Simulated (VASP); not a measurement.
Set up this calculation in VASP 6.6.1, as the native input.

| Property | Result |
| --- | --- |
| Task | single point |
| Functional | PBEsol |
| Potentials or basis | VASP PAW PBE potentials, release 64 (Al, Ni) |
| Cutoff | 520 eV |
| k mesh | 18 × 18 × 18 |
| Occupations | gaussian, width 0.1 eV |
| Spin | no spin polarisation |
| Dipole correction | no |
| Further INCAR settings | ALGO = Fast; EDIFF = 1e-06; NBANDS = 14 |

The structure of AlNi lies in POSCAR:

```
AlNi
1.0
    2.8301497342      0.0000000000      0.0000000000
    0.0000000000      2.8301497342      0.0000000000
    0.0000000000      0.0000000000      2.9911569884
Al Ni
1 1
Direct
    0.5000000000      0.5000000000      0.5000000000
    0.0000000000      0.0000000000      0.0000000000
```

This cell differs from its parent crystal: uniaxial strain along c: +4.5 %.

One way to write it, as run:

INCAR

```
SYSTEM = AlNi
PREC     = Accurate       ! precision mode
ENCUT    = 520            ! plane-wave cutoff, eV
EDIFF    = 1E-6           ! SCF threshold, eV
ISMEAR   = 0              ! smearing method
SIGMA    = 0.1            ! smearing width, eV
LREAL    = .False.        ! projectors in reciprocal space
LASPH    = .True.         ! aspherical terms in the spheres
NELM     = 80             ! most SCF steps
ALGO     = Fast           ! electronic algorithm
ISIF     = 2              ! what is computed and relaxed
LWAVE    = .False.        ! write WAVECAR
LCHARG   = .True.         ! write CHGCAR
GGA      = PS             ! functional
LELF     = .True.         ! ELF
LVHAR    = .True.       
NBANDS   = 14             ! bands
```

KPOINTS

```
Automatic mesh
0
Gamma
  18 18 18
  0 0 0
```

Potentials or basis: VASP PAW PBE potentials, release 64 (Al, Ni).

Launch:

```console
$ cat potpaw_PBE.64/Al/POTCAR potpaw_PBE.64/Ni/POTCAR > POTCAR
$ mpirun -np 1 vasp_std > vasp.out
```

Results of the run:

- Pressure: -3.1 GPa
- Band gap on the k mesh: zero (an odd number of electrons rules out a gap without spin polarisation)

Caveat: the cell differs from its parent crystal (uniaxial strain along c: +4.5 %); the cell stands under tension; the PAW data sets were made with another functional, which shifts forces and pressure a little.

It took 80 s on 1 thread of Intel(R) Xeon(R) Platinum 8488C (Sapphire Rapids), with other jobs on the host, peak memory 0.29 GiB.
